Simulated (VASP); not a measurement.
Wanted: the native input for a VASP 6.6.1 run.

- Task: single point
- Functional: PBE
- Potentials or basis: VASP PAW PBE potentials, release 64 (Be, H)
- Cutoff: 600 eV
- k mesh: 4 × 6 × 4
- Occupations: gaussian, width 0.01 eV
- Spin: no spin polarisation
- Dipole correction: no
- Further INCAR settings: ALGO = Normal; EDIFF = 1e-06; NBANDS = 27

The structure of BeH2 lies in POSCAR:

```
BeH2
1.0
    6.5622004789      0.0000000000      0.0020314555
    0.0000000000      4.0325760598      0.0000000000
   -3.2048926040      0.0000000000      5.8996264497
Be H
6 12
Direct
    0.4993118367      0.6700887415      0.8855723808
    0.8927567469      0.9556895536      0.5045763287
    0.1084026550      0.3780187225      0.1149716102
    0.8915973450      0.8780187225      0.8850283898
    0.5006881633      0.1700887415      0.1144276192
    0.1072432531      0.4556895536      0.4954236713
    0.6597338821      0.7675122996      0.8093275015
    0.6112716873      0.4431879932      0.0695842966
    0.3887283127      0.9431879932      0.9304157034
    0.3277412392      0.5069868139      0.6886104071
    0.8786430529      0.0675255323      0.6989095274
    0.6722587608      0.0069868139      0.3113895929
    0.9148537489      0.6019417759      0.5060663166
    0.0851462511      0.1019417759      0.4939336834
    0.9497235562      0.1088440922      0.0655948522
    0.0502764438      0.6088440922      0.9344051478
    0.3402661179      0.2675122996      0.1906724985
    0.1213569471      0.5675255323      0.3010904726
```

The input as run:

INCAR

```
ALGO = Normal ; EDIFF = 1E-6
ENCUT = 600 ; GGA = PE
GGA_COMPAT = F ; ISIF = 2
ISMEAR = 0 ; LASPH = T
LCHARG = F ; LREAL = F
LWAVE = F ; NBANDS = 27
NELM = 120 ; PREC = Accurate
SIGMA = 0.01
```

KPOINTS

```
k-points
0
Gamma
  4 6 4
```

Potentials or basis: VASP PAW PBE potentials, release 64 (Be, H).

Command:

```sh
$ cat potpaw_PBE.64/Be/POTCAR potpaw_PBE.64/H/POTCAR > POTCAR
$ mpirun -np 1 vasp_std > vasp.out
```

Results of the run:

* Pressure: 0.1 GPa
* Largest force: 0.008 eV/Å
* Band gap on the k mesh: 5.77 eV (least direct gap 6.05 eV)

It took 4.9 min on 1 thread of Intel Xeon 8259CL, on a shared host, peak memory 0.38 GiB.
